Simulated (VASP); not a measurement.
# Na4AgS3 (P-6m2) in VASP: single point with PBE

Aim: the single point of Na4AgS3 with PBE.

Program: VASP 6.6.1. These are calculated values, not measurements. Logs are shortened: lines on timing, memory, paths and dates and some standing lists are left out, and cuts for length are marked.

**1. The cell of the first run**

Symmetry: P-6m2, No. 187, hexagonal system. The conventional cell has a = 4.365 Å, b = 4.365 Å, c = 14.432 Å, α = 90.00°, β = 90.00°, γ = 120.00°. Within 3.4 Å of Na (site symmetry 3m) lie 3 S at 2.59 Å and 3 Ag at 3.28 Å. Within 3.5 Å of Na (site symmetry 3m) lie 1 Na at 2.62 Å and 3 S at 2.84 Å. Within 3.8 Å of Ag (site symmetry -6m2) lie 6 S at 2.92 Å and 6 Na at 3.28 Å. Within 3.7 Å of S (site symmetry -6m2) lie 6 Na at 2.84 Å. S (site symmetry 3m) has 3 Na at 2.59 Å and 3 Ag at 2.92 Å and 1 S at 2.96 Å within 3.4 Å.

The cell was generated, and may not be a known phase.

**2. Single point, PBE**

INCAR

```
  PREC = Accurate
  ENCUT = 500
  EDIFF = 1E-6
  ISMEAR = 0
  SIGMA = 0.15
  LREAL = F
  LASPH = T
  NELM = 120
  ALGO = Normal
  ISIF = 2
  LWAVE = F
  LCHARG = F
  GGA = PE
  NBANDS = 38
  GGA_COMPAT = F
```

KPOINTS

```
Automatic mesh
0
Gamma
  3 3 1
```

POSCAR

```
Na4AgS3
1.0
    4.3651690234     -0.0000000031      0.0000000000
   -2.1825845091      3.7803472676      0.0000000000
    0.0000000000      0.0000000000     14.4320278884
Na Ag S
4 1 3
Direct
    0.3333333333      0.6666666667      0.1452279341
    0.3333333333      0.6666666667      0.5909379642
    0.3333333333      0.6666666667      0.4090620358
    0.3333333333      0.6666666667      0.8547720659
    0.0000000000      0.0000000000      0.0000000000
    0.0000000000      0.0000000000      0.5000000000
    0.6666666667      0.3333333333      0.1024905134
    0.6666666667      0.3333333333      0.8975094866
```

Potentials or basis: VASP PAW PBE potentials, release 64 (Na_pv, Ag, S).

Started as:

```
$ cat potpaw_PBE.64/Na_pv/POTCAR potpaw_PBE.64/Ag/POTCAR potpaw_PBE.64/S/POTCAR > POTCAR
$ mpirun -np 1 vasp_std > vasp.out
```

OUTCAR:

```text
PREC = Accurate
   ENCUT = 500
   EDIFF = 1E-6
   ISMEAR = 0
   LREAL = F
   LASPH = T
   NELM = 120
   ISIF = 2
   GGA = PE

 ion  position               nearest neighbor table
   1  0.333  0.667  0.145-   7 2.59   7 2.59   7 2.59
   2  0.333  0.667  0.591-   3 2.62
   3  0.333  0.667  0.409-   2 2.62
   4  0.333  0.667  0.855-   8 2.59   8 2.59   8 2.59
   5  0.000  0.000  0.000-   7 2.92   8 2.92   7 2.92   8 2.92   7 2.92   8 2.92
   6  0.000  0.000  0.500-
   7  0.667  0.333  0.102-   1 2.59   1 2.59   1 2.59   5 2.92   5 2.92   5 2.92
   8  0.667  0.333  0.898-   4 2.59   4 2.59   4 2.59   5 2.92   5 2.92   5 2.92

  LATTYP: Found a hexagonal cell.
 ALAT       =     4.3651690234
 C/A-ratio  =     3.3061784804

  Lattice vectors:

 A1 = (   4.3651690234,  -0.0000000031,   0.0000000000)
 A2 = (  -2.1825845091,   3.7803472676,   0.0000000000)
 A3 = (   0.0000000000,   0.0000000000,  14.4320278884)

Analysis of symmetry for initial positions (statically):
=====================================================================
 Subroutine PRICEL returns:
 Original cell was already a primitive cell.

 Routine SETGRP: Setting up the symmetry group for a
 hexagonal supercell.

 Subroutine GETGRP returns: Found 12 space group operations
 (whereof 12 operations were pure point group operations)
 out of a pool of 24 trial point group operations.

The static configuration has the point symmetry D_3h.

Analysis of symmetry for dynamics (positions and initial velocities):
=====================================================================
 Subroutine PRICEL returns:
 Original cell was already a primitive cell.

 Routine SETGRP: Setting up the symmetry group for a
 hexagonal supercell.

 Subroutine GETGRP returns: Found 12 space group operations
 (whereof 12 operations were pure point group operations)
 out of a pool of 24 trial point group operations.

The dynamic configuration has the point symmetry D_3h.

 Subroutine INISYM returns: Found 12 space group operations
 (whereof 12 operations are pure point group operations),
 and found     1 'primitive' translations

----------------------------------------------------------------------------------------

                                     Primitive cell

  volume of cell :     238.1552

  direct lattice vectors                    reciprocal lattice vectors
     4.365169023 -0.000000003  0.000000000     0.229086204  0.132262981  0.000000000
    -2.182584509  3.780347268  0.000000000     0.000000000  0.264525963  0.000000000
     0.000000000  0.000000000 14.432027888     0.000000000  0.000000000  0.069290332

  length of vectors
     4.365169023  4.365169023 14.432027888     0.264525963  0.264525963  0.069290332

  position of ions in fractional coordinates (direct lattice)
     0.333333333  0.666666667  0.145227934
     0.333333333  0.666666667  0.590937964
     0.333333333  0.666666667  0.409062036
     0.333333333  0.666666667  0.854772066
     0.000000000  0.000000000  0.000000000
     0.000000000  0.000000000  0.500000000
     0.666666667  0.333333333  0.102490513
     0.666666667  0.333333333  0.897509487

  ion indices of the primitive-cell ions
   primitive index   ion index
                 1           1
                 2           2
                 3           3
                 4           4
                 5           5
                 6           6
                 7           7
                 8           8

----------------------------------------------------------------------------------------

 KPOINTS: Automatic mesh

Automatic generation of k-mesh.
 Grid dimensions read from file:
 generate k-points for:    3    3    1

 Generating k-lattice:

  Cartesian coordinates                     Fractional coordinates (reciprocal lattice)
     0.076362068  0.044087660  0.000000000     0.333333333  0.000000000  0.000000000
     0.000000000  0.088175321  0.000000000     0.000000000  0.333333333  0.000000000
     0.000000000  0.000000000  0.069290332     0.000000000  0.000000000  1.000000000

  Length of vectors
     0.088175321  0.088175321  0.069290332

  Shift w.r.t. Gamma in fractional coordinates (k-lattice)
     0.000000000  0.000000000  0.000000000

 Subroutine IBZKPT returns following result:
 ===========================================

 Found      3 irreducible k-points:

 Following reciprocal coordinates:
            Coordinates               Weight
  0.000000  0.000000  0.000000      1.000000
  0.333333  0.000000  0.000000      6.000000
  0.333333  0.333333  0.000000      2.000000
   k-points           NKPTS =      3   k-points in BZ     NKDIM =      3   number of bands    NBANDS=     38
   number of dos      NEDOS =    301   number of ions     NIONS =      8
   total plane-waves  NPLWV = 110592
   dimension x,y,z NGX =    32 NGY =   32 NGZ =  108
   dimension x,y,z NGXF=    64 NGYF=   64 NGZF=  216
   ions per type =               4   1   3
   NGX,Y,Z   is equivalent  to a cutoff of  12.19, 12.19, 12.44 a.u.
   NGXF,Y,Z  is equivalent  to a cutoff of  24.37, 24.37, 24.88 a.u.
 SYSTEM =  unknown system
   PREC   = accura    normal or accurate (medium, high low for compatibility)
   ISTART =      0    job   : 0-new  1-cont  2-samecut
   ICHARG =      2    charge: 1-file 2-atom 10-const
   ISPIN  =      1    spin polarized calculation?
   LNONCOLLINEAR =      F non collinear calculations
   LSORBIT =      F    spin-orbit coupling
   LASPH  =      T    aspherical Exc in radial PAW
   ENCUT  =  500.0 eV  36.75 Ry    6.06 a.u.   7.96  7.96 26.31*2*pi/ulx,y,z
   NELM   =    120;   NELMIN=  2; NELMDL= -5     # of ELM steps
   EDIFF  = 0.1E-05   stopping-criterion for ELM
   LREAL  =      F    real-space projection
   EDIFFG = 0.1E-04   stopping-criterion for IOM
   NSW    =      0    number of steps for IOM
   IBRION =     -1    ionic relax: 0-MD 1-quasi-New 2-CG
   NFREE  =      0    steps in history (QN), initial steepest desc. (CG)
   ISIF   =      2    stress and relaxation
   ISYM   =      2    0-nonsym 1-usesym 2-fastsym
   POTIM  = 0.5000    time-step for ionic-motion
   TEBEG  =    0.0;   TEEND  =   0.0 temperature during run
   PSTRESS=    0.0 pullay stress
   NELECT =      57.0000    total number of electrons
   NUPDOWN=      -1.0000    fix difference up-down
   EMIN   =  10.00;   EMAX   =-10.00  energy-range for DOS
   EFERMI =   0.00;   METHOD = LEGACY
   ISMEAR =     0;   SIGMA  =   0.15  broadening in eV -4-tet -1-fermi 0-gaus
   EFERMI_NEDOS =   21; number of points for ismear=-14 and -15
   IALGO  =     38    algorithm
   IMIX   =      4    mixing-type and parameters
     AMIX     =   0.40;   BMIX     =  1.00
     AMIX_MAG =   1.60;   BMIX_MAG =  1.00
  volume/ion in A,a.u.               =      29.77       200.89
  Fermi-wavevector in a.u.,A,eV,Ry     =   1.016435  1.920784 14.056733  1.033141
  Thomas-Fermi vector in A             =   2.149779
   LORBIT       =      0    0 simple, 1 ext, 2 COOP (PROOUT), +10 PAW based schemes
   GGA     = PE    functional components
   LHFCALC =     F    Hartree Fock is set to
   AEXX    =    0.0000 exact exchange contribution
   IVDW    =     0    specifies the selected vdW correction
   LEPSILON=     F    determine dielectric tensor
   LRPA    =     F    only Hartree local field effects (RPA)
 non-spin polarized calculation
 Gauss-broadening in eV      SIGMA  =   0.15
  energy-cutoff  :      500.00
  volume of cell :      238.16
 maximum number of plane-waves:      6046
 NGX is ok and might be reduce to    32

 number of electron      57.0000033 magnetization

 Free energy of the ion-electron system (eV)
  ---------------------------------------------------
  ext. energy  EPLUGINS =         0.00000000
  ---------------------------------------------------
  free energy    TOTEN  =       -23.85597265 eV

  energy without entropy =      -23.78415216  energy(sigma->0) =      -23.82006240

 E-fermi :   0.5980     XC(G=0):  -7.0601

 val. band max:        0.5564181526   @ k =   0.3333   0.0000   0.0000
 cond. band min:       0.7925297998   @ k =   0.3333   0.3333   0.0000
 fundamental gap:      0.2361116472
 Fermi energy:         0.5979668853

 k-point     1 :       0.0000    0.0000    0.0000
  band No.  band energies     occupation
      1     -23.1758      2.00000
      2     -22.9709      2.00000
      3     -22.9520      2.00000
      4     -22.9520      2.00000
      5     -22.9238      2.00000
      6     -22.9238      2.00000
[... 30 lines left out ...]
     37       7.4833      0.00000
     38       8.2023      0.00000

 k-point     2 :       0.3333    0.0000    0.0000
  band No.  band energies     occupation
      1     -23.1745      2.00000
      2     -22.9706      2.00000
      3     -22.9577      2.00000
      4     -22.9532      2.00000
      5     -22.9274      2.00000
      6     -22.9247      2.00000
[... 30 lines left out ...]
     37       6.5920      0.00000
     38       7.6223      0.00000

 k-point     3 :       0.3333    0.3333    0.0000
  band No.  band energies     occupation
      1     -23.1739      2.00000
      2     -22.9705      2.00000
      3     -22.9583      2.00000
      4     -22.9560      2.00000
      5     -22.9275      2.00000
      6     -22.9269      2.00000
[... 30 lines left out ...]
     37       5.9106      0.00000
     38       7.5741      0.00000

------------------------ aborting loop because EDIFF is reached ----------------------------------------

  FORCE on cell =-STRESS in cart. coord.  units (eV):
  Direction    XX          YY          ZZ          XY          YZ          ZX
  --------------------------------------------------------------------------------------
  -------------------------------------------------------------------------------------
  Total        0.0110909      0.0110909      0.5884054     -0.0000000      0.0000000     -0.0000000
  in kB        0.0746136      0.0746136      3.9584677     -0.0000000      0.0000000     -0.0000000
  external PRESSURE =       1.3692316 kB  Pullay stress =       0.0000000 kB

 VOLUME and BASIS-vectors are now :
 -----------------------------------------------------------------------------
  energy-cutoff  :      500.00
  volume of cell :      238.16
      direct lattice vectors                 reciprocal lattice vectors
     4.365169023 -0.000000003  0.000000000     0.229086204  0.132262981  0.000000000
    -2.182584509  3.780347268  0.000000000     0.000000000  0.264525963  0.000000000
     0.000000000  0.000000000 14.432027888     0.000000000  0.000000000  0.069290332

 POSITION                                       TOTAL-FORCE (eV/Angst)
 -----------------------------------------------------------------------------------
      0.00000      2.52023      2.09593        -0.000000     -0.000000      0.032235
      0.00000      2.52023      8.52843        -0.000000     -0.000000     -0.005918
      0.00000      2.52023      5.90359        -0.000000      0.000000      0.005918
      0.00000      2.52023     12.33609        -0.000000      0.000000     -0.032235
      0.00000      0.00000      0.00000         0.000000     -0.000000      0.000000
      0.00000      0.00000      7.21601         0.000000     -0.000000      0.000000
      2.18258      1.26012      1.47915         0.000000     -0.000000     -0.029560
      2.18258      1.26012     12.95288         0.000000     -0.000000      0.029560
 -----------------------------------------------------------------------------------
    total drift:                                0.000006     -0.000004     -0.000000

  FREE ENERGIE OF THE ION-ELECTRON SYSTEM (eV)
  ---------------------------------------------------
  free  energy   TOTEN  =       -23.8559726457 eV

  energy  without entropy=      -23.7841521579  energy(sigma->0) =      -23.82006240
```

It took 48 s on 1 thread of Intel Xeon (Emerald Rapids), shared host; peak memory 0.32 GiB.

Results:

```
Free energy            : -23.8560 eV
Pressure               : 0.1 GPa
Largest force          : 0.032 eV/Å
Band gap on the k mesh : zero (an odd number of electrons rules out a gap without spin polarisation)
```

Forces in eV/Å, atoms in the order of the input:
```
Na   0.000  0.000  0.032
Na   0.000  0.000 -0.006
Na   0.000  0.000  0.006
Na   0.000  0.000 -0.032
Ag   0.000  0.000  0.000
S    0.000  0.000  0.000
S    0.000  0.000 -0.030
S    0.000  0.000  0.030
```

Stress tensor (GPa, compression positive):
```
0.01 0.00 0.00
0.00 0.01 0.00
0.00 0.00 0.40
```

Levels at points of the mesh, in eV from the Fermi level:
| k point | band 25 | band 26 | band 27 | band 28 | band 29 | band 30 | band 31 | band 32 | band 33 | band 34 |
| --- | --- | --- | --- | --- | --- | --- | --- | --- | --- | --- |
| (0.00, 0.00, 0.00) | -0.47 | -0.41 | -0.41 | -0.08 | -0.08 | 0.79 | 1.94 | 2.46 | 4.51 | 4.52 |

Caveat: the k points lie up to 0.55 Å⁻¹ apart, too coarse for converged energies and pressures of a metal.

The gap in the log of VASP goes by the Fermi energy; the results here count the filled bands.